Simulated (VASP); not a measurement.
Input of a VASP 6.6.1 run:

Contents of POSCAR:

```
BaTiO3
1.0
    3.9727519242      0.0000000000      0.0000000000
    0.0000000000      3.9727519242      0.0000000000
    0.0000000000      0.0000000000      4.2964239628
Ba Ti O
1 1 3
Direct
    0.5000000000      0.5000000000      0.5964468438
    0.0000000000      0.0000000000      0.1136734497
    0.0000000000      0.5000000000      0.0594218688
    0.5000000000      0.0000000000      0.0594218688
    0.0000000000      0.0000000000      0.5310329590
```

The input INCAR.step1:

```
SYSTEM = BaTiO3
ALGO = Normal
EDIFF = 1E-4
ENCUT = 520
GGA = PE
ISMEAR = 0
LASPH = .True.
LCHARG = .False.
LREAL = .False.
LWAVE = .True.
NBANDS = 28
NELM = 100
PREC = Accurate
SIGMA = 0.02
```

File INCAR.step2:

```
SYSTEM = BaTiO3
ALGO = Normal
EDIFF = 1E-6
ENCUT = 520
ISIF = 2
ISMEAR = 0
ISTART = 1
LASPH = .True.
LCHARG = .False.
LMIXTAU = .True.
LREAL = .False.
LWAVE = .False.
METAGGA = R2SCAN
NBANDS = 28
NELM = 100
PREC = Accurate
SIGMA = 0.02
```

KPOINTS

```
k-points
0
Gamma
  8 8 8
  0 0 0
```

Potentials or basis: VASP PAW PBE potentials, release 64 (Ba_sv, Ti_sv, O).

The run is started by

```sh
$ cat potpaw_PBE.64/Ba_sv/POTCAR potpaw_PBE.64/Ti_sv/POTCAR potpaw_PBE.64/O/POTCAR > POTCAR
$ cp INCAR.step1 INCAR
$ mpirun -np 1 vasp_std > vasp.out
$ cp INCAR.step2 INCAR
$ mpirun -np 1 vasp_std > vasp.out
```

(1) Estimate the largest force.

(2) What does it give for the band gap on the k mesh?

(3) Predict the pressure.

Answers

(1) 0.196 eV/Å.

(2) 2.20 eV (least direct gap 2.85 eV).

(3) -1.9 GPa.

Caveat: the PAW data sets were made with another functional, which shifts forces and pressure a little; spin-orbit coupling is left out, which moves the levels of the heavy elements.

The r2SCAN single point behind this (5 atoms in its input) took 3.2 min of wall time on one MPI rank of Intel Xeon 6975P-C (Granite Rapids). The host was shared, so the time is rough.
